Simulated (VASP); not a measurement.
YN, 2 atoms in the cell. It takes space group I4/mmm (No. 139, tetragonal). Conventional cell: a = 3.504 Å, b = 3.504 Å, c = 4.881 Å, α = 90.00°, β = 90.00°, γ = 90.00°. Within 3.2 Å of Y (site symmetry 4/mmm) lie 6 N at 2.44 to 2.48 Å. Within 3.2 Å of N (site symmetry 4/mmm) lie 6 Y at 2.44 to 2.48 Å.  This cell differs from its parent crystal: strained cell.

| Property | Result |
| --- | --- |
| Program | VASP 6.6.1 |
| Task | single point |
| Functional | PBE |
| Potentials or basis | VASP PAW PBE potentials, release 64 (Y_sv, N) |
| Cutoff | 600 eV |
| k mesh | 10 × 10 × 10 |
| Occupations | gaussian, width 0.01 eV |
| Spin | no spin polarisation |
| Dipole correction | no |
| Further INCAR settings | ALGO = Normal; EDIFF = 1e-06; NBANDS = 15 |

Potentials or basis: VASP PAW PBE potentials, release 64 (Y_sv, N).

Launch:

```bash
$ cat potpaw_PBE.64/Y_sv/POTCAR potpaw_PBE.64/N/POTCAR > POTCAR
$ mpirun -np 1 vasp_std > vasp.out
```

Hardware: 1 thread of AMD EPYC 7R43 64-Core Processor (Zen 3), on a shared host.

Estimate the wall time of this run.

Run time: 53 s on 1 thread of AMD EPYC 7R43 64-Core Processor (Zen 3) (shared host), peak memory 0.19 GiB. Counts: scf iterations 13, k points 102.
